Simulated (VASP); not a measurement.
# WC in VASP: settings compared

The runs below take WC through single point, with PBE-based screened hybrid with 25 % exact exchange, PBEsol-based screened hybrid with 25 % exact exchange, r2SCAN.

Everything below comes from runs of VASP 6.6.1. Logs are shortened: lines on timing, memory, paths and dates and some standing lists are left out, and cuts for length are marked.

### 1 The cell of the first run

Symmetry: F-43m, No. 216, cubic system. The conventional cell has a = 4.604 Å, b = 4.604 Å, c = 4.604 Å, α = 90.00°, β = 90.00°, γ = 90.00°. Within 2.6 Å of W (site symmetry -43m) lie 4 C at 1.99 Å. C (site symmetry -43m) has 4 W at 1.99 Å within 2.6 Å.

### 2 Single point, PBE-based screened hybrid with 25 % exact exchange

File POSCAR:

```
WC
1.0
    0.0000000000      2.3021091000      2.3021091000
    2.3021091000      0.0000000000      2.3021091000
    2.3021091000      2.3021091000      0.0000000000
W C
1 1
Direct
    0.0000000000      0.0000000000      0.0000000000
    0.7500000000      0.7500000000      0.7500000000
```

File INCAR.step1:

```
SYSTEM = WC
ALGO = Normal ; EDIFF = 1E-5
ENCUT = 520 ; GGA = PE
ISIF = 2 ; ISMEAR = -1
LASPH = .True. ; LCHARG = .False.
LREAL = .False. ; LWAVE = .True.
NBANDS = 16 ; NELM = 80
PREC = Accurate ; SIGMA = 0.05
```

File INCAR.step2:

```
SYSTEM = WC
AEXX = 0.25 ; ALGO = Normal
EDIFF = 1E-6 ; ENCUT = 520
GGA = PE ; HFSCREEN = 0.3
ISIF = 2 ; ISMEAR = -1
ISTART = 1 ; LASPH = .True.
LCHARG = .False. ; LHFCALC = .True.
LREAL = .False. ; LWAVE = .False.
NBANDS = 16 ; NELM = 80
PREC = Accurate ; PRECFOCK = Normal
SIGMA = 0.05
```

File KPOINTS:

```
k-points
0
Gamma
  5 5 5
  0 0 0
```

Potentials or basis: VASP PAW PBE potentials, release 64 (W_sv, C).

Launch:

```
cat potpaw_PBE.64/W_sv/POTCAR potpaw_PBE.64/C/POTCAR > POTCAR
cp INCAR.step1 INCAR
mpirun -np 1 vasp_std > vasp.out
cp INCAR.step2 INCAR
mpirun -np 1 vasp_std > vasp.out
```

OUTCAR:

```text
SYSTEM = WC
   AEXX = 0.25
   EDIFF = 1E-6
   ENCUT = 520
   GGA = PE
   HFSCREEN = 0.3
   ISIF = 2
   ISMEAR = -1
   ISTART = 1
   LASPH = .True.
   LHFCALC = .True.
   LREAL = .False.
   NELM = 80
   PREC = Accurate
   PRECFOCK = Normal

 ion  position               nearest neighbor table
   1  0.000  0.000  0.000-   2 1.99   2 1.99   2 1.99   2 1.99
   2  0.750  0.750  0.750-   1 1.99   1 1.99   1 1.99   1 1.99

  LATTYP: Found a face centered cubic cell.
 ALAT       =     4.6042182000

  Lattice vectors:

 A1 = (   0.0000000000,   2.3021091000,   2.3021091000)
 A2 = (   2.3021091000,   0.0000000000,   2.3021091000)
 A3 = (   2.3021091000,   2.3021091000,   0.0000000000)

Analysis of symmetry for initial positions (statically):
=====================================================================
 Subroutine PRICEL returns:
 Original cell was already a primitive cell.

 Routine SETGRP: Setting up the symmetry group for a
 face centered cubic supercell.

 Subroutine GETGRP returns: Found 24 space group operations
 (whereof 24 operations were pure point group operations)
 out of a pool of 48 trial point group operations.

The static configuration has the point symmetry T_d .

Analysis of symmetry for dynamics (positions and initial velocities):
=====================================================================
 Subroutine PRICEL returns:
 Original cell was already a primitive cell.

 Routine SETGRP: Setting up the symmetry group for a
 face centered cubic supercell.

 Subroutine GETGRP returns: Found 24 space group operations
 (whereof 24 operations were pure point group operations)
 out of a pool of 48 trial point group operations.

The dynamic configuration has the point symmetry T_d .

 Subroutine INISYM returns: Found 24 space group operations
 (whereof 24 operations are pure point group operations),
 and found     1 'primitive' translations

----------------------------------------------------------------------------------------

                                     Primitive cell

  volume of cell :      24.4010

  direct lattice vectors                    reciprocal lattice vectors
     0.000000000  2.302109100  2.302109100    -0.217192139  0.217192139  0.217192139
     2.302109100  0.000000000  2.302109100     0.217192139 -0.217192139  0.217192139
     2.302109100  2.302109100  0.000000000     0.217192139  0.217192139 -0.217192139

  length of vectors
     3.255673911  3.255673911  3.255673911     0.376187820  0.376187820  0.376187820

  position of ions in fractional coordinates (direct lattice)
     0.000000000  0.000000000  0.000000000
     0.750000000  0.750000000  0.750000000

  ion indices of the primitive-cell ions
   primitive index   ion index
                 1           1
                 2           2

----------------------------------------------------------------------------------------

 KPOINTS: k-points

Automatic generation of k-mesh.
 Grid dimensions read from file:
 generate k-points for:    5    5    5

 Generating k-lattice:

  Cartesian coordinates                     Fractional coordinates (reciprocal lattice)
    -0.043438428  0.043438428  0.043438428     0.200000000  0.000000000  0.000000000
     0.043438428 -0.043438428  0.043438428     0.000000000  0.200000000  0.000000000
     0.043438428  0.043438428 -0.043438428     0.000000000  0.000000000  0.200000000

  Length of vectors
     0.075237564  0.075237564  0.075237564

  Shift w.r.t. Gamma in fractional coordinates (k-lattice)
     0.000000000  0.000000000  0.000000000

 Subroutine IBZKPT returns following result:
 ===========================================

 Found     10 irreducible k-points:

 Following reciprocal coordinates:
            Coordinates               Weight
  0.000000  0.000000  0.000000      1.000000
  0.200000  0.000000  0.000000      8.000000
  0.400000  0.000000  0.000000      8.000000
  0.200000  0.200000  0.000000      6.000000
  0.400000  0.200000  0.000000     24.000000
 -0.400000  0.200000  0.000000     24.000000
 -0.200000  0.200000  0.000000     12.000000
  0.400000  0.400000  0.000000      6.000000
 -0.400000  0.400000  0.000000     12.000000
 -0.400000  0.400000  0.200000     24.000000
   k-points           NKPTS =     10   k-points in BZ     NKDIM =    125   number of bands    NBANDS=     16
   number of dos      NEDOS =    301   number of ions     NIONS =      2
   total plane-waves  NPLWV =  13824
   dimension x,y,z NGX =    24 NGY =   24 NGZ =   24
   dimension x,y,z NGXF=    48 NGYF=   48 NGZF=   48
   ions per type =               1   1
   NGX,Y,Z   is equivalent  to a cutoff of  12.26, 12.26, 12.26 a.u.
   NGXF,Y,Z  is equivalent  to a cutoff of  24.51, 24.51, 24.51 a.u.
 SYSTEM =  WC
   PREC   = accura    normal or accurate (medium, high low for compatibility)
   ISTART =      1    job   : 0-new  1-cont  2-samecut
   ICHARG =      0    charge: 1-file 2-atom 10-const
   ISPIN  =      1    spin polarized calculation?
   LNONCOLLINEAR =      F non collinear calculations
   LSORBIT =      F    spin-orbit coupling
   LASPH  =      T    aspherical Exc in radial PAW
   ENCUT  =  520.0 eV  38.22 Ry    6.18 a.u.   6.05  6.05  6.05*2*pi/ulx,y,z
   NELM   =     80;   NELMIN=  2; NELMDL=  0     # of ELM steps
   EDIFF  = 0.1E-05   stopping-criterion for ELM
   LREAL  =      F    real-space projection
   EDIFFG = 0.1E-04   stopping-criterion for IOM
   NSW    =      0    number of steps for IOM
   IBRION =     -1    ionic relax: 0-MD 1-quasi-New 2-CG
   NFREE  =      0    steps in history (QN), initial steepest desc. (CG)
   ISIF   =      2    stress and relaxation
   ISYM   =      3    0-nonsym 1-usesym 2-fastsym
   POTIM  = 0.5000    time-step for ionic-motion
   TEBEG  =    0.0;   TEEND  =   0.0 temperature during run
   PSTRESS=    0.0 pullay stress
   NELECT =      18.0000    total number of electrons
   NUPDOWN=      -1.0000    fix difference up-down
   EMIN   =  10.00;   EMAX   =-10.00  energy-range for DOS
   EFERMI =   0.00;   METHOD = LEGACY
   ISMEAR =    -1;   SIGMA  =   0.05  broadening in eV -4-tet -1-fermi 0-gaus
   EFERMI_NEDOS =   21; number of points for ismear=-14 and -15
   IALGO  =     38    algorithm
   IMIX   =      1    mixing-type and parameters
     AMIX     =   0.40;   BMIX     =  1.00
     AMIX_MAG =   1.60;   BMIX_MAG =  1.00
  volume/ion in A,a.u.               =      12.20        82.33
  Fermi-wavevector in a.u.,A,eV,Ry     =   1.479210  2.795301 29.770385  2.188062
  Thomas-Fermi vector in A             =   2.593396
   LORBIT       =      0    0 simple, 1 ext, 2 COOP (PROOUT), +10 PAW based schemes
   GGA     = PE    functional components
   LHFCALC =     T    Hartree Fock is set to
   PRECFOCK=normal    Normal, Fast or Accurate (Low or Medium for compatibility)
   ENCUT4O =  -1.0   cutoff for four orbital integrals eV
   NKREDX  =     1    reduce k-point grid by
   NKREDY  =     1    reduce k-point grid by
   NKREDZ  =     1    reduce k-point grid by
   AEXX    =    0.2500 exact exchange contribution
   HFSCREEN=    0.3000 screening length (either q_TF or 0.3 A-1)
   HFSCREENC=   0.3000 screening length for correlation (either q_TF or 0.3 A-1)
   ENCUTFOCK=  -1.0 apply spherical cutoff to Coloumb kernel
   IVDW    =     0    specifies the selected vdW correction
   LEPSILON=     F    determine dielectric tensor
   LRPA    =     F    only Hartree local field effects (RPA)
 non-spin polarized calculation
  energy-cutoff  :      520.00
  volume of cell :       24.40
 maximum number of plane-waves:       678
  NGX = 20; NGY = 20; NGZ = 20

 number of electron      18.0000001 magnetization

 Free energy of the ion-electron system (eV)
  ---------------------------------------------------
  ext. energy  EPLUGINS =         0.00000000
  ---------------------------------------------------
  free energy    TOTEN  =       -23.69246119 eV

  energy without entropy =      -23.69053192  energy(sigma->0) =      -23.69149655

 E-fermi :   9.6014     XC(G=0): -10.5011

 val. band max:        9.6011888610   @ k =   0.0000   0.0000   0.0000
 cond. band min:       9.9022227069   @ k =  -0.4000   0.2000   0.0000
 fundamental gap:      0.3010338458
 Fermi energy:         9.6014010782

 k-point     1 :       0.0000    0.0000    0.0000
  band No.  band energies     occupation
      1     -69.1954      2.00000
      2     -31.8536      2.00000
      3     -31.8536      2.00000
      4     -31.8536      2.00000
      5      -6.2448      2.00000
      6       2.7744      2.00000
[... 8 lines left out ...]
     15      25.2342      0.00000
     16      25.2342      0.00000

 k-point     2 :       0.2000    0.0000    0.0000
  band No.  band energies     occupation
      1     -69.1867      2.00000
      2     -32.0235      2.00000
      3     -31.8781      2.00000
      4     -31.8781      2.00000
      5      -5.4370      2.00000
      6       2.3207      2.00000
[... 8 lines left out ...]
     15      20.4514      0.00000
     16      25.1725      0.00000

 k-point     3 :       0.4000    0.0000    0.0000
  band No.  band energies     occupation
      1     -69.1727      2.00000
      2     -32.2894      2.00000
      3     -31.9176      2.00000
      4     -31.9176      2.00000
      5      -4.2280      2.00000
      6       2.7173      2.00000
[... 8 lines left out ...]
     15      21.1136      0.00000
     16      27.3206      0.00000

 k-point     4 :       0.2000    0.2000    0.0000
  band No.  band energies     occupation
      1     -69.1838      2.00000
      2     -32.0183      2.00000
      3     -31.9172      2.00000
      4     -31.9172      2.00000
      5      -5.1530      2.00000
      6       1.7805      2.00000
[... 8 lines left out ...]
     15      22.4918      0.00000
     16      23.7895      0.00000
[... 58 lines left out ...]
 k-point     8 :       0.4000    0.4000    0.0000
  band No.  band energies     occupation
      1     -69.1651      2.00000
      2     -32.2737      2.00000
      3     -32.0197      2.00000
      4     -32.0197      2.00000
      5      -3.4632      2.00000
      6       0.9534      2.00000
[... 8 lines left out ...]
     15      24.0498      0.00000
     16      26.1087      0.00000

 k-point     9 :      -0.4000    0.4000    0.0000
  band No.  band energies     occupation
      1     -69.1622      2.00000
      2     -32.2668      2.00000
      3     -32.1049      2.00000
      4     -32.0127      2.00000
      5      -3.2231      2.00000
      6       1.5778      2.00000
[... 8 lines left out ...]
     15      23.5394      0.00000
     16      24.2634      0.00000

 k-point    10 :      -0.4000    0.4000    0.2000
  band No.  band energies     occupation
      1     -69.1640      2.00000
      2     -32.2285      2.00000
      3     -32.1081      2.00000
      4     -32.0050      2.00000
      5      -3.3434      2.00000
      6       2.2981      2.00000
[... 8 lines left out ...]
     15      21.9575      0.00000
     16      24.6595      0.00000

------------------------ aborting loop because EDIFF is reached ----------------------------------------

  FORCE on cell =-STRESS in cart. coord.  units (eV):
  Direction    XX          YY          ZZ          XY          YZ          ZX
  --------------------------------------------------------------------------------------
  -------------------------------------------------------------------------------------
  Total        1.8716516      1.8716516      1.8716516      0.0000000     -0.0000000      0.0000000
  in kB      122.8932078    122.8932078    122.8932078      0.0000000     -0.0000000      0.0000000
  external PRESSURE =     122.8932078 kB  Pullay stress =       0.0000000 kB

 VOLUME and BASIS-vectors are now :
 -----------------------------------------------------------------------------
  energy-cutoff  :      520.00
  volume of cell :       24.40
      direct lattice vectors                 reciprocal lattice vectors
     0.000000000  2.302109100  2.302109100    -0.217192139  0.217192139  0.217192139
     2.302109100  0.000000000  2.302109100     0.217192139 -0.217192139  0.217192139
     2.302109100  2.302109100  0.000000000     0.217192139  0.217192139 -0.217192139

 POSITION                                       TOTAL-FORCE (eV/Angst)
 -----------------------------------------------------------------------------------
      0.00000      0.00000      0.00000         0.000000      0.000000      0.000000
      3.45316      3.45316      3.45316        -0.000000     -0.000000     -0.000000
 -----------------------------------------------------------------------------------
    total drift:                               -0.000002      0.000002     -0.000000

  FREE ENERGIE OF THE ION-ELECTRON SYSTEM (eV)
  ---------------------------------------------------
  free  energy   TOTEN  =       -23.6924611865 eV

  energy  without entropy=      -23.6905319204  energy(sigma->0) =      -23.69149655
```

Run time: 22 min. Hardware: 1 thread of Intel Xeon Platinum 8259CL at 2.50GHz (Skylake/Cascade Lake), shared host; peak memory 0.25 GiB.

Results:

```yaml
Free_energy: -23.6925 eV
Pressure: 12.3 GPa
Band_gap_on_the_k_mesh: zero (bands 9 and 10 overlap by 0.91 eV)
```

Caveat: the k points lie up to 0.47 Å⁻¹ apart, too coarse for converged energies and pressures of a metal; the PAW data sets were made with another functional, which shifts forces and pressure a little; spin-orbit coupling is left out, which moves the levels of the heavy elements.

### 3 Single point, PBEsol-based screened hybrid with 25 % exact exchange

This run uses another cell than the first one, of 12.47 Å³/atom.

File POSCAR:

```
WC
1.0
    0.0000000000      2.3190417490      2.3190417490
    2.3190417490      0.0000000000      2.3190417490
    2.3190417490      2.3190417490      0.0000000000
W C
1 1
Direct
    0.0000000000      0.0000000000      0.0000000000
    0.7500000000      0.7500000000      0.7500000000
```

File INCAR.step1:

```
  PREC = Accurate
  ENCUT = 520
  EDIFF = 1E-5
  ISMEAR = -1
  SIGMA = 0.05
  LREAL = False
  LASPH = True
  NELM = 60
  ALGO = Normal
  ISIF = 2
  LWAVE = True
  LCHARG = False
  GGA = PE
  NBANDS = 16
```

File INCAR.step2:

```
  PREC = Accurate
  ENCUT = 520
  EDIFF = 1E-6
  ISMEAR = -1
  SIGMA = 0.05
  LREAL = False
  LASPH = True
  NELM = 60
  ALGO = Normal
  ISIF = 2
  LWAVE = False
  LCHARG = False
  GGA = PS
  LHFCALC = True
  AEXX = 0.25
  HFSCREEN = 0.207
  PRECFOCK = Normal
  ISTART = 1
  NBANDS = 16
```

File KPOINTS:

```
regular mesh
0
Gamma
  5 5 5
```

Potentials or basis: VASP PAW PBE potentials, release 64 (W_sv, C).

Launch:

```
cat potpaw_PBE.64/W_sv/POTCAR potpaw_PBE.64/C/POTCAR > POTCAR
cp INCAR.step1 INCAR
mpirun -np 1 vasp_std > vasp.out
cp INCAR.step2 INCAR
mpirun -np 1 vasp_std > vasp.out
```

Wall time 27 min (1 thread of Intel Xeon Platinum 8259CL at 2.50GHz (Skylake/Cascade Lake), shared host); peak memory 0.26 GiB.

Results (log left out):

```yaml
Free_energy: -25.1923 eV
Pressure: 0.4 GPa
Band_gap_on_the_k_mesh: zero (bands 9 and 10 overlap by 0.97 eV)
```

Levels at points of the mesh, in eV from the Fermi level:
```tsv
k point	band 6	band 7	band 8	band 9	band 10	band 11	band 12	band 13
(0.00, 0.00, 0.00)	-6.78	-6.78	-6.78	-0.01	-0.01	3.33	8.66	8.66
```

Caveat: the k points lie up to 0.47 Å⁻¹ apart, too coarse for converged energies and pressures of a metal; the PAW data sets were made with another functional, which shifts forces and pressure a little; spin-orbit coupling is left out, which moves the levels of the heavy elements.

(Continued in part 2 of 3.)

The gap in the log of VASP goes by the Fermi energy; the results here count the filled bands.